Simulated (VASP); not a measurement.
KBr: single point with HSE06

Crystal: KBr.

```
CELL_PARAMETERS angstrom
0.00000 3.30225 3.35178
3.30225 0.00000 3.35178
3.30225 3.30225 0.00000
ATOMIC_POSITIONS crystal
K 0.00000 0.00000 0.00000
Br 0.50000 0.50000 0.50000
```

This cell differs from its parent crystal: uniaxial z strain +1.5%.

```json
{
  "Program": "VASP 6.6.1",
  "Task": "single point",
  "Functional": "HSE06",
  "Potentials or basis": "VASP PAW PBE potentials, release 64 (K_sv, Br)",
  "Cutoff": "520 eV",
  "k mesh": "4 × 4 × 4",
  "Occupations": "gaussian, width 0.01 eV",
  "Spin": "no spin polarisation"
}
```

```yaml
Pressure: 0.2 GPa
Band_gap_on_the_k_mesh: 5.55 eV
```

Stress tensor (GPa, compression positive):
```
 0.37  0.00  0.00
 0.00  0.37  0.00
 0.00  0.00 -0.07
```

Levels at points of the mesh, in eV from the valence-band top:
| k point | band 6 | band 7 | band 8 | band 9 | band 10 | band 11 |
| --- | --- | --- | --- | --- | --- | --- |
| (0.00, 0.00, 0.00) | 0.00 | 0.00 | 0.00 | 5.55 | 8.90 | 8.99 |
| (0.50, 0.00, 0.00) | -1.20 | -0.33 | -0.33 | 7.71 | 9.52 | 11.26 |
| (0.50, 0.50, 0.00) | -0.86 | -0.29 | -0.29 | 7.10 | 8.41 | 10.62 |
| (0.50, 0.00, 0.50) | -0.84 | -0.31 | -0.30 | 7.07 | 8.43 | 10.70 |

Wall time 9.4 min on 1 thread of Intel(R) Xeon(R) Platinum 8488C (Sapphire Rapids), on a shared host, peak memory 0.32 GiB.

Caveat: the cell differs from its parent crystal (uniaxial z strain +1.5%); the PAW data sets were made with another functional, which shifts forces and pressure a little.
